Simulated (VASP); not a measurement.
# LiCl (P1) in VASP: single point with r2SCAN

Aim: the single point of LiCl with r2SCAN.

Program: VASP 6.6.1. These are calculated values, not measurements. Logs are shortened: lines on timing, memory, paths and dates and some standing lists are left out, and cuts for length are marked.

### 1 The cell of the first run

The typed cell holds 16 atoms: a = 7.788 Å, b = 7.788 Å, c = 6.224 Å, α = 90.00°, β = 90.00°, γ = 120.00°.

### 2 Single point, r2SCAN

POSCAR

```
LiCl
1.0
    7.7883681837      0.0000000001      0.0000000000
   -3.8941840919      6.7449247011      0.0000000000
    0.0000000000      0.0000000000      6.2244574578
Li Cl
8 8
Direct
    0.1626830764      0.3426657972     -0.0085605855
    0.3221517952      0.1627904015      0.4916928135
    0.1615770138      0.8412784800     -0.0056408129
    0.3291398493      0.6718281079      0.4990786781
    0.6710085967      0.3378343126     -0.0031154523
    0.8401120267      0.1638273293      0.5018702467
    0.6723558098      0.8297911760      0.0039569714
    0.8332771920      0.6675600099      0.4904088462
    0.1663603012      0.3313744925      0.3801913687
    0.3329514293      0.1673781473      0.8819126867
    0.1631137538      0.8302011139      0.3770783262
    0.3295279155      0.6678430375      0.8783465928
    0.6656696415      0.3312738242      0.3760408061
    0.8380368165      0.1683786032      0.8805159385
    0.6695646177      0.8336939624      0.3733567168
    0.8362818221      0.6664160386      0.8786105515
```

INCAR.step1

```
ALGO     = Normal         # electronic algorithm
EDIFF    = 1E-4           # SCF threshold, eV
ENCUT    = 520            # plane-wave cutoff, eV
GGA      = PE             # functional
ISMEAR   = -1             # smearing method
LASPH    = True           # aspherical terms in the spheres
LCHARG   = False          # write CHGCAR
LREAL    = Auto         
LWAVE    = True           # write WAVECAR
NBANDS   = 54             # bands
NELM     = 100            # most SCF steps
PREC     = Accurate       # precision mode
SIGMA    = 0.026          # smearing width, eV
```

INCAR.step2

```
ALGO     = Normal         # electronic algorithm
EDIFF    = 1E-7           # SCF threshold, eV
ENCUT    = 520            # plane-wave cutoff, eV
ISIF     = 2              # what is computed and relaxed
ISMEAR   = -1             # smearing method
ISTART   = 1            
LASPH    = True           # aspherical terms in the spheres
LCHARG   = True           # write CHGCAR
LELF     = True           # ELF
LMIXTAU  = True         
LREAL    = Auto         
LVHAR    = True         
LWAVE    = False          # write WAVECAR
METAGGA  = R2SCAN         # meta-GGA
NBANDS   = 54             # bands
NELM     = 100            # most SCF steps
PREC     = Accurate       # precision mode
SIGMA    = 0.026          # smearing width, eV
```

KPOINTS

```
k-points
0
Gamma
  3 3 2
```

Potentials or basis: VASP PAW PBE potentials, release 64 (Li_sv, Cl).

Run with:

```sh
cat potpaw_PBE.64/Li_sv/POTCAR potpaw_PBE.64/Cl/POTCAR > POTCAR
cp INCAR.step1 INCAR
mpirun -np 1 vasp_std > vasp.out
cp INCAR.step2 INCAR
mpirun -np 1 vasp_std > vasp.out
```

OUTCAR:

```text
EDIFF = 1E-7
   ENCUT = 520
   ISIF = 2
   ISMEAR = -1
   ISTART = 1
   LASPH = True
   LREAL = Auto
   METAGGA = R2SCAN
   NELM = 100
   PREC = Accurate

 ion  position               nearest neighbor table
   1  0.163  0.343  0.991-  14 2.30  12 2.30   9 2.42  10 2.43
   2  0.322  0.163  0.492-   9 2.30  11 2.35  13 2.43  10 2.43
   3  0.162  0.841  0.994-  10 2.31  16 2.31  11 2.38  12 2.41
   4  0.329  0.672  0.499-  11 2.32  12 2.36   9 2.41  15 2.43
   5  0.671  0.338  0.997-  16 2.34  13 2.36  14 2.38  10 2.39
   6  0.840  0.164  0.502-   9 2.33  14 2.36  15 2.37  13 2.44
[... 8 lines left out ...]
  15  0.670  0.834  0.373-   7 2.30   8 2.34   6 2.37   4 2.43
  16  0.836  0.666  0.879-   3 2.31   5 2.34   7 2.34   8 2.42

  LATTYP: Found a hexagonal cell.
 ALAT       =     7.7883681837
 C/A-ratio  =     0.7991991790

  Lattice vectors:

 A1 = (   7.7883681837,   0.0000000001,   0.0000000000)
 A2 = (  -3.8941840919,   6.7449247011,   0.0000000000)
 A3 = (   0.0000000000,   0.0000000000,   6.2244574578)

Analysis of symmetry for initial positions (statically):
=====================================================================
 Subroutine PRICEL returns:
 Original cell was already a primitive cell.

 Routine SETGRP: Setting up the symmetry group for a
 hexagonal supercell.

 Subroutine GETGRP returns: Found  1 space group operations
 (whereof  1 operations were pure point group operations)
 out of a pool of 24 trial point group operations.

The static configuration has the point symmetry C_1 .

Analysis of symmetry for dynamics (positions and initial velocities):
=====================================================================
 Subroutine PRICEL returns:
 Original cell was already a primitive cell.

 Routine SETGRP: Setting up the symmetry group for a
 hexagonal supercell.

 Subroutine GETGRP returns: Found  1 space group operations
 (whereof  1 operations were pure point group operations)
 out of a pool of 24 trial point group operations.

The dynamic configuration has the point symmetry C_1 .

 Subroutine INISYM returns: Found  1 space group operations
 (whereof  1 operations are pure point group operations),
 and found     1 'primitive' translations

----------------------------------------------------------------------------------------

                                     Primitive cell

  volume of cell :     326.9829

  direct lattice vectors                    reciprocal lattice vectors
     7.788368184  0.000000000  0.000000000     0.128396601  0.074129812  0.000000000
    -3.894184092  6.744924701  0.000000000    -0.000000000  0.148259624  0.000000000
     0.000000000  0.000000000  6.224457458     0.000000000  0.000000000  0.160656572

  length of vectors
     7.788368184  7.788368184  6.224457458     0.148259624  0.148259624  0.160656572

  position of ions in fractional coordinates (direct lattice)
     0.162683076  0.342665797  0.991439415
     0.322151795  0.162790401  0.491692814
     0.161577014  0.841278480  0.994359187
     0.329139849  0.671828108  0.499078678
     0.671008597  0.337834313  0.996884548
     0.840112027  0.163827329  0.501870247
[... 8 lines left out ...]
     0.669564618  0.833693962  0.373356717
     0.836281822  0.666416039  0.878610552

  ion indices of the primitive-cell ions
   primitive index   ion index
                 1           1
                 2           2
                 3           3
                 4           4
                 5           5
                 6           6
[... 8 lines left out ...]
                15          15
                16          16

----------------------------------------------------------------------------------------

 KPOINTS: k-points

Automatic generation of k-mesh.
 Grid dimensions read from file:
 generate k-points for:    3    3    2

 Generating k-lattice:

  Cartesian coordinates                     Fractional coordinates (reciprocal lattice)
     0.042798867  0.024709937  0.000000000     0.333333333  0.000000000  0.000000000
    -0.000000000  0.049419875  0.000000000     0.000000000  0.333333333  0.000000000
     0.000000000  0.000000000  0.080328286     0.000000000  0.000000000  0.500000000

  Length of vectors
     0.049419875  0.049419875  0.080328286

  Shift w.r.t. Gamma in fractional coordinates (k-lattice)
     0.000000000  0.000000000  0.000000000

 Subroutine IBZKPT returns following result:
 ===========================================

 Found     10 irreducible k-points:

 Following reciprocal coordinates:
            Coordinates               Weight
  0.000000  0.000000  0.000000      1.000000
  0.333333  0.000000  0.000000      2.000000
 -0.000000  0.333333  0.000000      2.000000
 -0.333333  0.333333  0.000000      2.000000
  0.333333  0.333333  0.000000      2.000000
  0.000000  0.000000  0.500000      1.000000
  0.333333  0.000000  0.500000      2.000000
 -0.000000  0.333333  0.500000      2.000000
 -0.333333  0.333333  0.500000      2.000000
  0.333333  0.333333  0.500000      2.000000
   k-points           NKPTS =     10   k-points in BZ     NKDIM =     10   number of bands    NBANDS=     54
   number of dos      NEDOS =    301   number of ions     NIONS =     16
   total plane-waves  NPLWV = 172800
   dimension x,y,z NGX =    60 NGY =   60 NGZ =   48
   dimension x,y,z NGXF=   120 NGYF=  120 NGZF=   96
   ions per type =               8   8
   NGX,Y,Z   is equivalent  to a cutoff of  12.81, 12.81, 12.82 a.u.
   NGXF,Y,Z  is equivalent  to a cutoff of  25.61, 25.61, 25.64 a.u.
 SYSTEM =  unknown system
   PREC   = accura    normal or accurate (medium, high low for compatibility)
   ISTART =      1    job   : 0-new  1-cont  2-samecut
   ICHARG =      0    charge: 1-file 2-atom 10-const
   ISPIN  =      1    spin polarized calculation?
   LNONCOLLINEAR =      F non collinear calculations
   LSORBIT =      F    spin-orbit coupling
   LASPH  =      T    aspherical Exc in radial PAW
   ENCUT  =  520.0 eV  38.22 Ry    6.18 a.u.  14.48 14.48 11.57*2*pi/ulx,y,z
   NELM   =    100;   NELMIN=  2; NELMDL=  0     # of ELM steps
   EDIFF  = 0.1E-06   stopping-criterion for ELM
   LREAL  =      T    real-space projection
   EDIFFG = 0.1E-05   stopping-criterion for IOM
   NSW    =      0    number of steps for IOM
   IBRION =     -1    ionic relax: 0-MD 1-quasi-New 2-CG
   NFREE  =      0    steps in history (QN), initial steepest desc. (CG)
   ISIF   =      2    stress and relaxation
   ISYM   =      2    0-nonsym 1-usesym 2-fastsym
   POTIM  = 0.5000    time-step for ionic-motion
   TEBEG  =    0.0;   TEEND  =   0.0 temperature during run
   PSTRESS=    0.0 pullay stress
   NELECT =      80.0000    total number of electrons
   NUPDOWN=      -1.0000    fix difference up-down
   EMIN   =  10.00;   EMAX   =-10.00  energy-range for DOS
   EFERMI =   0.00;   METHOD = LEGACY
   ISMEAR =    -1;   SIGMA  =   0.03  broadening in eV -4-tet -1-fermi 0-gaus
   EFERMI_NEDOS =   21; number of points for ismear=-14 and -15
   IALGO  =     38    algorithm
   IMIX   =      4    mixing-type and parameters
     AMIX     =   0.40;   BMIX     =  1.00
     AMIX_MAG =   1.60;   BMIX_MAG =  1.00
  volume/ion in A,a.u.               =      20.44       137.91
  Fermi-wavevector in a.u.,A,eV,Ry     =   1.023913  1.934915 14.264323  1.048398
  Thomas-Fermi vector in A             =   2.157672
   LORBIT       =      0    0 simple, 1 ext, 2 COOP (PROOUT), +10 PAW based schemes
   METAGGA = R2SCAN    functional components
   LHFCALC =     F    Hartree Fock is set to
   AEXX    =    0.0000 exact exchange contribution
   IVDW    =     0    specifies the selected vdW correction
   LEPSILON=     F    determine dielectric tensor
   LRPA    =     F    only Hartree local field effects (RPA)
 non-spin polarized calculation
  energy-cutoff  :      520.00
  volume of cell :      326.98
 maximum number of plane-waves:      8825
 NGX is ok and might be reduce to    60

 number of electron      80.0000001 magnetization

 Free energy of the ion-electron system (eV)
  ---------------------------------------------------
  ext. energy  EPLUGINS =         0.00000000
  ---------------------------------------------------
  free energy    TOTEN  =      -100.62024124 eV

  energy without entropy =     -100.62024124  energy(sigma->0) =     -100.62024124

 E-fermi :  -0.7766     XC(G=0):  -8.1494

 val. band max:       -1.4909093378   @ k =   0.0000   0.0000   0.0000
 cond. band min:       5.2270105837   @ k =   0.0000   0.0000   0.0000
 fundamental gap:      6.7179199216
 Fermi energy:        -0.7766300486

 k-point     1 :       0.0000    0.0000    0.0000
  band No.  band energies     occupation
      1     -45.7678      2.00000
      2     -45.7457      2.00000
      3     -45.7158      2.00000
      4     -45.7013      2.00000
      5     -45.7006      2.00000
      6     -45.6654      2.00000
[... 44 lines left out ...]
     51       8.4902      0.00000
     52       9.2723      0.00000

 k-point     2 :       0.3333    0.0000    0.0000
  band No.  band energies     occupation
      1     -45.7678      2.00000
      2     -45.7457      2.00000
      3     -45.7157      2.00000
      4     -45.7013      2.00000
      5     -45.7007      2.00000
      6     -45.6654      2.00000
[... 44 lines left out ...]
     51       8.6004      0.00000
     52       9.1032      0.00000

 k-point     3 :      -0.0000    0.3333    0.0000
  band No.  band energies     occupation
      1     -45.7678      2.00000
      2     -45.7457      2.00000
      3     -45.7157      2.00000
      4     -45.7013      2.00000
      5     -45.7006      2.00000
      6     -45.6654      2.00000
[... 44 lines left out ...]
     51       8.5751      0.00000
     52       9.1163      0.00000
[... 276 lines left out ...]
 k-point     9 :      -0.3333    0.3333    0.5000
  band No.  band energies     occupation
      1     -45.7678      2.00000
      2     -45.7457      2.00000
      3     -45.7157      2.00000
      4     -45.7013      2.00000
      5     -45.7007      2.00000
      6     -45.6654      2.00000
[... 44 lines left out ...]
     51       8.9904      0.00000
     52       9.0087      0.00000

 k-point    10 :       0.3333    0.3333    0.5000
  band No.  band energies     occupation
      1     -45.7678      2.00000
      2     -45.7457      2.00000
      3     -45.7157      2.00000
      4     -45.7013      2.00000
      5     -45.7007      2.00000
      6     -45.6654      2.00000
[... 44 lines left out ...]
     51       8.9010      0.00000
     52       8.9378      0.00000
 [bands above 52 left out]

------------------------ aborting loop because EDIFF is reached ----------------------------------------

  FORCE on cell =-STRESS in cart. coord.  units (eV):
  Direction    XX          YY          ZZ          XY          YZ          ZX
  --------------------------------------------------------------------------------------
  -------------------------------------------------------------------------------------
  Total       -0.3591929     -0.1599282     -0.5363178      0.0061179     -0.2329888      0.1882620
  in kB       -1.7600023     -0.7836289     -2.6278932      0.0299768     -1.1416174      0.9224612
  external PRESSURE =      -1.7238415 kB  Pullay stress =       0.0000000 kB

 VOLUME and BASIS-vectors are now :
 -----------------------------------------------------------------------------
  energy-cutoff  :      520.00
  volume of cell :      326.98
      direct lattice vectors                 reciprocal lattice vectors
     7.788368184  0.000000000  0.000000000     0.128396601  0.074129812  0.000000000
    -3.894184092  6.744924701  0.000000000    -0.000000000  0.148259624  0.000000000
     0.000000000  0.000000000  6.224457458     0.000000000  0.000000000  0.160656572

 POSITION                                       TOTAL-FORCE (eV/Angst)
 -----------------------------------------------------------------------------------
     -0.06737      2.31125      6.17117         0.198875     -0.117522      0.143741
      1.87510      1.09801      3.06052         0.216399      0.066695      0.148535
     -2.01767      5.67436      6.18935         0.186721     -0.058469      0.050294
     -0.05276      4.53143      3.10649         0.150622     -0.055514     -0.041530
      3.91047      2.27867      6.20507        -0.030475     -0.136167      0.012722
      5.90513      1.10500      3.12387        -0.168546      0.076474     -0.063292
[... 8 lines left out ...]
      1.96826      5.62320      2.32394        -0.104706     -0.030431      0.195266
      3.91812      4.49493      5.46887        -0.099295     -0.002275     -0.133069
 -----------------------------------------------------------------------------------
    total drift:                               -0.028830      0.075104      0.039980

  FREE ENERGIE OF THE ION-ELECTRON SYSTEM (eV)
  ---------------------------------------------------
  free  energy   TOTEN  =      -100.6202412445 eV

  energy  without entropy=     -100.6202412445  energy(sigma->0) =     -100.62024124
```

Wall time 9.6 min (1 thread of Intel Xeon Platinum 8488C (Sapphire Rapids), shared host); peak memory 0.51 GiB.

What came out:

- Free energy: -100.6202 eV
- Largest force: 0.272 eV/Å
- Band gap on the k mesh: 6.72 eV

Forces in eV/Å, atoms in the order of the input:
```
Li   0.199 -0.118  0.144
Li   0.216  0.067  0.149
Li   0.187 -0.058  0.050
Li   0.151 -0.056 -0.042
Li  -0.030 -0.136  0.013
Li  -0.169  0.076 -0.063
Li  -0.173  0.024 -0.157
Li   0.020 -0.155  0.032
Cl  -0.074  0.178 -0.096
Cl  -0.050  0.143 -0.114
Cl  -0.031  0.070 -0.046
Cl   0.078  0.185  0.006
Cl   0.016 -0.046  0.095
Cl  -0.137 -0.143 -0.032
Cl  -0.105 -0.030  0.195
Cl  -0.099 -0.002 -0.133
```

Caveat: the k points lie up to 0.50 Å⁻¹ apart; the cutoff is under 1.25 times the usual one of these potentials, so pressure, stress and relaxed cells hold a basis-set (Pulay) error; the atoms stand as in a frame of molecular dynamics; the structure was generated, so it needn't be the stable form of LiCl; the PAW data sets were made with another functional, which shifts forces and pressure a little.
